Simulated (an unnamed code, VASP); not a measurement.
**MgSe: VASP beside the unnamed code**

INCAR

```
SYSTEM = MgSe
PREC = Accurate ; ENCUT = 600
EDIFF = 1E-6 ; ISMEAR = -1
SIGMA = 0.01 ; LREAL = .FALSE.
LASPH = .TRUE. ; NELM = 120
ALGO = Normal ; ISIF = 2
LWAVE = .FALSE. ; LCHARG = .FALSE.
GGA = PS ; NBANDS = 11
GGA_COMPAT = .FALSE.
```

Contents of KPOINTS:

```
regular mesh
0
G
  10 10 10
  0 0 0
```

POSCAR

```
MgSe
1.0
    0.0000000000      2.7337235204      2.7337235204
    2.7337235204      0.0000000000      2.7337235204
    2.7337235204      2.7337235204      0.0000000000
Mg Se
1 1
Direct
    0.0000000000      0.0000000000      0.0000000000
    0.5000000000      0.5000000000      0.5000000000
```

Input for the unnamed code:

```yaml
crystal:
  lattice:
    - [0.0, 2.7337235204, 2.7337235204]
    - [2.7337235204, 0.0, 2.7337235204]
    - [2.7337235204, 2.7337235204, 0.0]
  atoms:
    - { symbol: Mg, position: [0.0, 0.0, 0.0] }
    - { symbol: Se, position: [0.5, 0.5, 0.5] }
kpoints:
  mp_grid: { grid: [10, 10, 10] }
  band_path:
    path:
      - [0.0, 0.0, 0.0]
      - [0.5, 0.0, 0.5]
      - [0.625, 0.25, 0.625]
      - [0.375, 0.375, 0.75]
      - [0.0, 0.0, 0.0]
      - [0.5, 0.5, 0.5]
      - [0.5, 0.25, 0.75]
      - [0.5, 0.0, 0.5]
    npoints: 5
scf:
  occupations: { method: fermi_dirac, width: 0.01 }
hamiltonian:
  xc: pbesol
  pseudopotentials: { kind: all_electron, lapw: { basis_error: 0.001 } }
output:
  forces: true
  stress: true
  eigenvalues: true
```

Alike in both runs: task single point; functional PBEsol; k mesh 10 × 10 × 10; occupations fermi-dirac, width 0.01 eV; no spin polarisation.

```csv
,VASP,unnamed code
version,VASP 6.6.1,unnamed code
potentials or method,"VASP PAW PBE potentials, release 64 (Mg, Se), cutoff 600 eV","all-electron LAPW, scalar-relativistic"
```

```csv
,VASP,unnamed code,unnamed code less VASP
gap on the k mesh at the Fermi level (eV),1.75,1.76,+0.013
pressure (GPa),-0.7,-0.6,+0.05
```

VASP's potentials were made for PBE, not for PBEsol. The unnamed code ran all-electron here, and VASP with PAW potentials.
